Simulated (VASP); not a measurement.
# BiPt (P6_3/mmc) in VASP: a series of runs, part 2 of 2

VASP 6.6.1.

### Step 4. Electric field gradients, LDA (22.57 Å³/atom)

This run uses another cell than the first one, of 22.57 Å³/atom.

File INCAR:

```
SYSTEM = BiPt
PREC = Accurate ; ENCUT = 430
EDIFF = 1E-8 ; ISMEAR = -1
SIGMA = 0.05 ; LREAL = .FALSE.
LASPH = .TRUE. ; NELM = 120
ALGO = Normal ; ISIF = 2
LWAVE = .FALSE. ; LCHARG = .FALSE.
GGA = CA ; LEFG = .TRUE.
NBANDS = 41 ; GGA_COMPAT = .FALSE.
```

File KPOINTS:

```
regular mesh
0
G
  9 9 6
  0 0 0
```

File POSCAR:

```
BiPt
1.0
    4.3435771585      0.0000000000      0.0000000000
   -2.1717885793      3.7616481626      0.0000000000
    0.0000000000      0.0000000000      5.5263586755
Bi Pt
2 2
Direct
    0.3333333333      0.6666666667      0.2500000000
    0.6666666667      0.3333333333      0.7500000000
    0.0000000000      0.0000000000      0.0000000000
    0.0000000000      0.0000000000      0.5000000000
```

Potentials or basis: VASP PAW LDA potentials, release 64 (Bi_d, Pt_sv_GW).

On the command line:

```
$ cat potpaw_LDA.64/Bi_d/POTCAR potpaw_LDA.64/Pt_sv_GW/POTCAR > POTCAR
$ mpirun -np 1 vasp_std > vasp.out
```

OUTCAR:

```text
SYSTEM = BiPt
   PREC = Accurate
   ENCUT = 430
   EDIFF = 1E-8
   ISMEAR = -1
   LREAL = .FALSE.
   LASPH = .TRUE.
   NELM = 120
   ISIF = 2
   GGA = CA

 ion  position               nearest neighbor table
   1  0.333  0.667  0.250-   3 2.86   4 2.86   3 2.86   4 2.86   3 2.86   4 2.86   2 3.73   2 3.73
                             2 3.73   2 3.73   2 3.73   2 3.73
   2  0.667  0.333  0.750-   3 2.86   4 2.86   3 2.86   4 2.86   3 2.86   4 2.86   1 3.73   1 3.73
                             1 3.73   1 3.73   1 3.73   1 3.73
   3  0.000  0.000  0.000-   4 2.76   4 2.76   1 2.86   2 2.86   2 2.86   1 2.86   2 2.86   1 2.86

   4  0.000  0.000  0.500-   3 2.76   3 2.76   1 2.86   2 2.86   2 2.86   1 2.86   2 2.86   1 2.86

  LATTYP: Found a hexagonal cell.
 ALAT       =     4.3435771585
 C/A-ratio  =     1.2723058608

  Lattice vectors:

 A1 = (   4.3435771585,   0.0000000000,   0.0000000000)
 A2 = (  -2.1717885793,   3.7616481626,   0.0000000000)
 A3 = (   0.0000000000,   0.0000000000,   5.5263586755)

Analysis of symmetry for initial positions (statically):
=====================================================================
 Subroutine PRICEL returns:
[... 1265 lines left out ...]
      0.00000      0.00000      0.00000         0.000000     -0.000000      0.000000
      0.00000      0.00000      2.76318         0.000000     -0.000000      0.000000
 -----------------------------------------------------------------------------------
    total drift:                               -0.000000      0.000000      0.000000

  FREE ENERGIE OF THE ION-ELECTRON SYSTEM (eV)
  ---------------------------------------------------
  free  energy   TOTEN  =       -24.7917863154 eV

  energy  without entropy=      -24.7714356539  energy(sigma->0) =      -24.78161098

 Electric field gradients (V/A^2)
---------------------------------------------------------------------
 ion       V_xx      V_yy      V_zz      V_xy      V_xz      V_yz
---------------------------------------------------------------------
   1      -5.797    -5.797    11.593    -0.000    -0.000     0.000
   2      -5.797    -5.797    11.593    -0.000     0.000    -0.000
   3      83.776    83.777  -167.553     0.001    -0.000     0.000
   4      83.776    83.777  -167.553     0.001     0.000    -0.000
---------------------------------------------------------------------

 Electric field gradients after diagonalization (V/A^2)
 (convention: |V_zz| > |V_xx| > |V_yy|)
----------------------------------------------------------------------
 ion       V_xx      V_yy      V_zz     asymmetry (V_yy - V_xx)/ V_zz
----------------------------------------------------------------------
   1      -5.797    -5.796    11.593       0.000
   2      -5.797    -5.796    11.593       0.000
   3      83.777    83.776  -167.553       0.000
   4      83.777    83.776  -167.553       0.000
----------------------------------------------------------------------

           NMR quadrupolar parameters

 Cq : quadrupolar parameter    Cq=e*Q*V_zz/h
 eta: asymmetry parameters     (V_yy - V_xx)/ V_zz
 Q  : nuclear electric quadrupole moment in mb (millibarn)
----------------------------------------------------------------------
 ion       Cq(MHz)       eta       Q (mb)
----------------------------------------------------------------------
   1       0.028       0.000       1.000
   2       0.028       0.000       1.000
   3      -0.405       0.000       1.000
   4      -0.405       0.000       1.000
----------------------------------------------------------------------
```

stdout:

```text
POSCAR found type information on POSCAR BiPt
 POSCAR found :  2 types and       4 ions
 scaLAPACK will be used
 LDA part: xc-table for (Slater(with rela. corr.)+CA(PZ))
 , standard interpolation
 POSCAR, INCAR and KPOINTS ok, starting setup
 FFT: planning ... GRIDC
 FFT: planning ... GRID_SOFT
 FFT: planning ... GRID
 WAVECAR not read
 entering main loop
ion   1

ion   2

ion   3

ion   4
```

Run time: 94 s. Hardware: 1 thread of AMD EPYC 9R45 (Zen 5), shared host; peak memory 0.21 GiB.

Results:

```yaml
Free_energy: -24.7918 eV
Pressure: -3.7 GPa
Band_gap_on_the_k_mesh: zero (bands 33 and 34 overlap by 3.91 eV)
Largest_electric_field_gradient_by_atom: Bi +11.6; Pt -167.6 V/Å²
```

Stress tensor (GPa, compression positive):
```
-3.33  0.00  0.00
 0.00 -3.33  0.00
 0.00  0.00 -4.54
```

Electric field gradients, principal values (V/Å²):
| atom | least | middle | greatest (by size) |
| --- | --- | --- | --- |
| 1 Bi | -5.796 | -5.797 | 11.593 |
| 2 Bi | -5.796 | -5.797 | 11.593 |
| 3 Pt | 83.776 | 83.777 | -167.553 |
| 4 Pt | 83.776 | 83.777 | -167.553 |

Caveat: the cell stands under tension; without QUAD_EFG the Cq values of the log hold for a quadrupole moment of 1 mb, not for the nuclei; spin-orbit coupling is left out, which moves the levels of the heavy elements.

### Step 5. Summary

```tsv
cell	gap on the mesh (eV)	pressure (GPa)
a = 4.301, b = 4.301, c = 5.472 Å, angles 90.0, 90.0, 120.0°, 4 atoms	none	0.1
a = 4.329, b = 4.329, c = 5.508 Å, angles 90.0, 90.0, 120.0°, 4 atoms	none	-2.5
a = 4.344, b = 4.344, c = 5.526 Å, angles 90.0, 90.0, 120.0°, 4 atoms	none	-3.7
```

Alike in all rows: task electric field gradients; level LDA; potentials or basis VASP PAW LDA potentials, release 64 (Bi_d, Pt_sv_GW); no spin polarisation; k mesh 9 × 9 × 6; cutoff (eV) 430; smearing fermi-dirac 0.05 eV.

Caveats: spin-orbit coupling is left out, which moves the levels of the heavy elements; the cell stands under tension (at least some runs).

Total energies depend on the potentials used, so only differences within one code and one set of settings carry meaning.
